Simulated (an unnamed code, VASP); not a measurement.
Pb3Se: VASP beside the unnamed code

```
Pb Se
1.0
     8.63746    0.00000    0.00000
    -4.31873    7.48026    0.00000
     0.00000    0.00000    5.38822
Pb Se
6 2
Direct
  0.41313 0.20656 0.50000
  0.79344 0.20656 0.50000
  0.20656 0.41313 0.50000
  0.79344 0.58687 0.50000
  0.20656 0.79344 0.50000
  0.58687 0.79344 0.50000
  0.00000 0.00000 0.25027
  0.00000 0.00000 0.74973
```

Alike in both runs: functional PBE; k mesh 3 × 3 × 4; occupations gaussian, width 0.1 eV; no spin polarisation.

The unnamed code relaxed the structure, and its values are those at the end. VASP's run is a single point on that final structure, the one shown.

|  | VASP | unnamed code |
| --- | --- | --- |
| version | VASP 6.6.1 | unnamed code |
| potentials or method | VASP PAW PBE potentials, release 64 (Pb_d, Se) | scalar-relativistic, plane waves, PAW |
| plane-wave cutoff (eV) | 520 | 420 |
| valence electrons in the cell | 96 | 116 |

```tsv
	VASP	unnamed code	unnamed code less VASP
gap on the k mesh at the Fermi level (eV)	none	none	-
pressure (GPa)	0.0	0.0	+0.03
rms of the force components (eV/Å)	0.005	0.005	+0.0002
```

A gap of «none» marks a metal or a gap that the smearing closes. With one functional, cell and mesh, what is left measures potentials, basis and numerics. VASP's potentials hold 96 valence electrons a cell and the unnamed code's 116, so a difference there can come from the potentials and not from the codes.

Spin-orbit coupling is off throughout.

Time and hardware:

|  | VASP | unnamed code |
| --- | --- | --- |
| wall time | not given | 104 s |
| run on | 1 core | 1 thread |
| processor | Intel Xeon 6975P-C (Granite Rapids) | Arm Neoverse V1 |
| launch command | `mpirun -np 1 vasp_std > vasp.out` | `dft run input.yaml --threads 1 --pin off --max-ram 2560MiB --backend cpu --events-out ev --progress --plain --runs-dir out` |

Each run was timed once on a shared host, so it is rough. The unnamed code's time covers its whole relaxation, of 5 steps. The unnamed code was a development build. These times show the scale of the cost.
